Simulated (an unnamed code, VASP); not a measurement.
BaO: VASP beside the unnamed code

The input INCAR:

```
PREC = Accurate
ENCUT = 1340
EDIFF = 1E-6
ISMEAR = 0
SIGMA = 0.01
LREAL = False
LASPH = True
NELM = 120
ALGO = Normal
ISIF = 2
LWAVE = False
LCHARG = False
GGA = PE
NBANDS = 15
GGA_COMPAT = False
```

Contents of KPOINTS:

```
Automatic mesh
0
Gamma
  6 6 6
```

Contents of POSCAR:

```
BaO
1.0
    0.0000000000      2.6746192721      2.6746192721
    2.6746192721      0.0000000000      2.6746192721
    2.6746192721      2.6746192721      0.0000000000
Ba O
1 1
Direct
    0.0000000000      0.0000000000      0.0000000000
    0.5000000000      0.5000000000      0.5000000000
```

Input for the unnamed code:

```yaml
crystal:
  lattice:
    - [0.0, 2.674619272101854, 2.674619272101854]
    - [2.674619272101854, 0.0, 2.674619272101854]
    - [2.674619272101854, 2.674619272101854, 0.0]
  atoms:
    - { symbol: Ba, position: [0.0, 0.0, 0.0] }
    - { symbol: O, position: [0.5, 0.5, 0.5] }
basis:
  ecutwfc: 550.0
kpoints:
  mp_grid:
    grid: [6, 6, 6]
hamiltonian:
  xc: pbe
scf:
  occupations:
    method: fixed
output:
  stress: true
```

Alike in both runs: task single point; functional PBE; k mesh 6 × 6 × 6; no spin polarisation.

|  | VASP | unnamed code |
| --- | --- | --- |
| version | VASP 6.6.1 | unnamed code |
| potentials or method | VASP PAW PBE potentials, release 64 (Ba_sv, O_h), cutoff 1340 eV | plane waves, PAW |
| occupations | gaussian, width 0.01 eV | fixed |
| valence electrons in the cell | 16 | 16 |

The unnamed code gave:

- pressure (GPa): 11.3

Q: Which values does VASP return?

A: Pressure (GPa): 13.8.

Neither program's run includes spin-orbit coupling.
